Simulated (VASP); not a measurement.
# MgCd2O3 (Cmmm) in VASP: further runs, part 2 of 2

VASP 6.6.1. The steps go on from the part before.

## (3) Relaxation of cell and atoms, PBE

This run uses another cell than the first one, of 15.05 Å³/atom.

INCAR

```
PREC     = Accurate       # precision mode
ENCUT    = 600            # plane-wave cutoff, eV
EDIFF    = 1E-7           # SCF threshold, eV
ISMEAR   = 0              # smearing method
SIGMA    = 0.15           # smearing width, eV
LREAL    = F              # projectors in reciprocal space
LASPH    = T              # aspherical terms in the spheres
NELM     = 120            # most SCF steps
ALGO     = Normal         # electronic algorithm
ISIF     = 3              # what is computed and relaxed
LWAVE    = F              # write WAVECAR
LCHARG   = F              # write CHGCAR
GGA      = PE             # functional
IBRION   = 2              # ionic algorithm
NSW      = 36             # ionic steps
EDIFFG   = -0.08          # ionic threshold
GGA_COMPAT= F            
NELMIN   = 4
```

KPOINTS

```
Automatic mesh
0
Gamma
  3 3 3
```

POSCAR

```
MgCd2O3
1.0
    2.7710741500     -4.1695205400      0.0000000000
    2.7710741500      4.1695205400      0.0000000000
    0.0000000000      0.0000000000      3.9066714200
Mg Cd O
1 2 3
Direct
    0.5000000000      0.5000000000      0.5000000000
    0.7810182600      0.2189817400      0.0000000000
    0.2189817400      0.7810182600      0.0000000000
    0.5000000000      0.5000000000      0.0000000000
    0.0000000000      0.0000000000      0.2653608400
    0.0000000000      0.0000000000      0.7346391600
```

Potentials or basis: VASP PAW PBE potentials, release 64 (Mg, Cd, O).

The run is started by

```sh
cat potpaw_PBE.64/Mg/POTCAR potpaw_PBE.64/Cd/POTCAR potpaw_PBE.64/O/POTCAR > POTCAR
mpirun -np 1 vasp_std > vasp.out
```

OUTCAR:

```text
PREC = Accurate
   ENCUT = 600
   EDIFF = 1E-7
   ISMEAR = 0
   LREAL = F
   LASPH = T
   NELM = 120
   ISIF = 3
   GGA = PE
   IBRION = 2
   NSW = 36
   EDIFFG = -0.08
   NELMIN = 4

 ion  position               nearest neighbor table
   1  0.500  0.500  0.500-   4 1.95   4 1.95   2 3.05   2 3.05   3 3.05   3 3.05
   2  0.781  0.219  0.000-   5 2.10   6 2.10   4 2.34   3 2.82   3 2.82   1 3.05   1 3.05   3 3.65

   3  0.219  0.781  0.000-   5 2.10   6 2.10   4 2.34   2 2.82   2 2.82   1 3.05   1 3.05   2 3.65

   4  0.500  0.500  0.000-   1 1.95   1 1.95   3 2.34   2 2.34
   5  0.000  0.000  0.265-   6 1.83   3 2.10   2 2.10
   6  0.000  0.000  0.735-   5 1.83   3 2.10   2 2.10

  LATTYP: Found a base centered orthorhombic cell.
 ALAT       =     5.5421483000
 B/A-ratio  =     1.5046585960
 C/A-ratio  =     0.7049019998

  Lattice vectors:

 A1 = (   2.7710741500,  -4.1695205400,   0.0000000000)
 A2 = (   2.7710741500,   4.1695205400,   0.0000000000)
 A3 = (   0.0000000000,   0.0000000000,   3.9066714200)

Analysis of symmetry for initial positions (statically):
=====================================================================
 Subroutine PRICEL returns:
 Original cell was already a primitive cell.

 Routine SETGRP: Setting up the symmetry group for a
 base centered orthorhombic supercell.

 Subroutine GETGRP returns: Found  8 space group operations
 (whereof  8 operations were pure point group operations)
 out of a pool of  8 trial point group operations.

The static configuration has the point symmetry D_2h.

Analysis of symmetry for dynamics (positions and initial velocities):
=====================================================================
 Subroutine PRICEL returns:
 Original cell was already a primitive cell.

 Routine SETGRP: Setting up the symmetry group for a
 base centered orthorhombic supercell.

 Subroutine GETGRP returns: Found  8 space group operations
 (whereof  8 operations were pure point group operations)
 out of a pool of  8 trial point group operations.

The dynamic configuration has the point symmetry D_2h.
[... 106 lines left out ...]
   EFERMI_NEDOS =   21; number of points for ismear=-14 and -15
   IALGO  =     38    algorithm
   IMIX   =      4    mixing-type and parameters
     AMIX     =   0.40;   BMIX     =  1.00
     AMIX_MAG =   1.60;   BMIX_MAG =  1.00
  volume/ion in A,a.u.               =      15.05       101.54
  Fermi-wavevector in a.u.,A,eV,Ry     =   1.288354  2.434637 22.583726  1.659857
  Thomas-Fermi vector in A             =   2.420313
   LORBIT       =      0    0 simple, 1 ext, 2 COOP (PROOUT), +10 PAW based schemes
   GGA     = PE    functional components
   LHFCALC =     F    Hartree Fock is set to
   AEXX    =    0.0000 exact exchange contribution
   IVDW    =     0    specifies the selected vdW correction
   LEPSILON=     F    determine dielectric tensor
   LRPA    =     F    only Hartree local field effects (RPA)
 conjugate gradient relaxation of ions
 non-spin polarized calculation
 Gauss-broadening in eV      SIGMA  =   0.15
  energy-cutoff  :      600.00
  volume of cell :       90.28
 maximum number of plane-waves:      3030
   NGX = 19   NGY = 19   NGZ = 15

--------------------------------------- Ionic step        1  -------------------------------------------

 number of electron      44.0000000 magnetization

 Free energy of the ion-electron system (eV)
  ---------------------------------------------------
  ext. energy  EPLUGINS =         0.00000000
  ---------------------------------------------------
  free energy    TOTEN  =       -20.03538041 eV

  energy without entropy =      -20.02626458  energy(sigma->0) =      -20.03082249

 E-fermi :   2.7189     XC(G=0): -10.1923

 val. band max:        2.5629487486   @ k =  -0.3333   0.3333   0.3333
 cond. band min:       2.8047796736   @ k =   0.0000   0.0000   0.0000
 fundamental gap:      0.2418309250
 Fermi energy:         2.7188724784

 k-point     1 :       0.0000    0.0000    0.0000
  band No.  band energies     occupation
      1     -17.3605      2.00000
      2     -15.4684      2.00000
      3     -13.5375      2.00000
      4      -6.9191      2.00000
      5      -6.6118      2.00000
      6      -6.5670      2.00000
[... 334 lines left out ...]
  FREE ENERGIE OF THE ION-ELECTRON SYSTEM (eV)
  ---------------------------------------------------
  free  energy   TOTEN  =       -20.9044356823 eV

  energy  without entropy=      -20.8932552550  energy(sigma->0) =      -20.89884547

[... ionic steps 4 to 9 ...]

--------------------------------------- Ionic step       10  -------------------------------------------

 number of electron      43.9999979 magnetization

------------------------ aborting loop because EDIFF is reached ----------------------------------------
[... 75 lines left out ...]
--------------------------------------- Ionic step       12  -------------------------------------------

 number of electron      43.9999976 magnetization

 Free energy of the ion-electron system (eV)
  ---------------------------------------------------
  ext. energy  EPLUGINS =         0.00000000
  ---------------------------------------------------
  free energy    TOTEN  =       -21.22617806 eV

  energy without entropy =      -21.19496764  energy(sigma->0) =      -21.21057285

 E-fermi :   1.8345     XC(G=0):  -9.6558

 val. band max:        1.7949882718   @ k =   0.3333   0.3333   0.3333
 cond. band min:       1.8893485281   @ k =   0.3333   0.3333   0.0000
 fundamental gap:      0.0943602563
 Fermi energy:         1.8345425760

 k-point     1 :       0.0000    0.0000    0.0000
  band No.  band energies     occupation
      1     -20.0871      2.00000
      2     -15.5540      2.00000
      3     -13.0001      2.00000
      4      -7.3142      2.00000
      5      -6.9703      2.00000
      6      -6.7515      2.00000
[... 254 lines left out ...]
  FREE ENERGIE OF THE ION-ELECTRON SYSTEM (eV)
  ---------------------------------------------------
  free  energy   TOTEN  =       -21.2261780552 eV

  energy  without entropy=      -21.1949676379  energy(sigma->0) =      -21.21057285

 reached required accuracy - stopping structural energy minimisation
```

OSZICAR:

```text
N       E                     dE             d eps       ncg     rms          rms(c)
DAV:   1     0.374911023889E+03    0.37491E+03   -0.25730E+04   416   0.184E+03
DAV:   2     0.392749593443E+01   -0.37098E+03   -0.36207E+03   500   0.425E+02
DAV:   3    -0.262095486518E+02   -0.30137E+02   -0.29649E+02   506   0.117E+02
[... 141 lines left out ...]
DAV:   5    -0.212261786497E+02    0.14231E-03   -0.74502E-04   468   0.143E-01    0.378E-02
DAV:   6    -0.212261785593E+02    0.90442E-07   -0.43818E-05   430   0.490E-02    0.203E-02
DAV:   7    -0.212261781581E+02    0.40116E-06   -0.58541E-06   474   0.147E-02    0.364E-03
DAV:   8    -0.212261780423E+02    0.11580E-06   -0.10505E-06   476   0.590E-03    0.112E-03
DAV:   9    -0.212261780552E+02   -0.12867E-07   -0.81390E-08   228   0.199E-03
  12 F= -.21226178E+02 E0= -.21210573E+02  d E =-.246471E-02
```

CONTCAR:

```text
MgCd2O3
   1.00000000000000
     2.8662429855357274   -4.4783008168176810    0.0000000000000000
     2.8662429855357274    4.4783008168176810    0.0000000000000000
     0.0000000000000000    0.0000000000000000    3.9154087677206801
  Mg              Cd              O
     1     2     3
Direct
     0.5000000000000000    0.5000000000000000    0.5000000000000000
     0.7881876267027995    0.2118123732972003    0.0000000000000000
     0.2118123732972003    0.7881876267027995    0.0000000000000000
     0.5000000000000000    0.5000000000000000    0.0000000000000000
     0.0000000000000000    0.0000000000000000    0.3149533115398063
     0.0000000000000000    0.0000000000000000    0.6850466884601938

  0.00000000E+00  0.00000000E+00  0.00000000E+00
  0.00000000E+00  0.00000000E+00  0.00000000E+00
  0.00000000E+00  0.00000000E+00  0.00000000E+00
  0.00000000E+00  0.00000000E+00  0.00000000E+00
  0.00000000E+00  0.00000000E+00  0.00000000E+00
  0.00000000E+00  0.00000000E+00  0.00000000E+00
```

Wall time 6.7 min (1 thread of Intel Xeon (Emerald Rapids), shared host); peak memory 0.24 GiB.

What came out:

```yaml
Free_energy: -21.2262 eV
Relaxed_volume: 16.75 Å³/atom
Relaxed_cell: a = 5.317 Å, b = 5.317 Å, c = 3.915 Å, α = 90.00°, β = 90.00°, γ = 114.76°
Space_group_after_relaxing_to_0.1_Å: Cmmm (No. 65)
Energy_gained_by_relaxing: 198.5 meV/atom
Ionic_steps: 12
Pressure_after_relaxing: -0.3 GPa
Largest_force_after_relaxing: 0.052 eV/Å
Band_gap_on_the_k_mesh: 0.09 eV (least direct gap 0.31 eV)
```

Forces in eV/Å, atoms in the order of the input:
```
Mg   0.000  0.000  0.000
Cd   0.000 -0.052  0.000
Cd   0.000  0.052  0.000
O    0.000  0.000  0.000
O    0.000  0.000 -0.037
O    0.000  0.000  0.037
```

Step by step:
| step | energy change (eV) | largest force (eV/Å) | pressure (GPa) | volume (Å³) |
| --- | --- | --- | --- | --- |
| 1 | 0.0000 | 3.0712 | 9.68 | 90.28 |
| 2 | -0.8691 | 1.6999 | -4.51 | 102.63 |
| 3 | -0.8691 | 1.7150 | -4.47 | 102.56 |
| 4 | -0.7088 | 5.6446 | 3.31 | 100.50 |
| 5 | -1.0609 | 0.7733 | -2.02 | 101.54 |
| 6 | -1.1488 | 0.5222 | -0.04 | 98.76 |
| 7 | -1.1585 | 0.3424 | 1.08 | 97.55 |
| 8 | -1.1758 | 0.1852 | 0.61 | 98.54 |
| 9 | -1.1842 | 0.3036 | 0.11 | 99.84 |
| 10 | -1.1842 | 0.5201 | 0.13 | 100.54 |
| 11 | -1.1883 | 0.0991 | 0.09 | 100.19 |
| 12 | -1.1908 | 0.0525 | -0.28 | 100.52 |

Final structure:
```
CELL_PARAMETERS angstrom
2.86624 -4.47830 0.00000
2.86624 4.47830 0.00000
0.00000 0.00000 3.91541
ATOMIC_POSITIONS crystal
Mg 0.50000 0.50000 0.50000
Cd 0.78819 0.21181 0.00000
Cd 0.21181 0.78819 0.00000
O 0.50000 0.50000 0.00000
O 0.00000 0.00000 0.31495
O 0.00000 0.00000 0.68505
```

Caveat: the k points lie up to 0.53 Å⁻¹ apart in the final cell; semilocal functionals underestimate gaps, and a narrow one can read as zero; the relaxation stopped at a loose force limit of 0.08 eV/Å, so its end isn't a converged minimum.
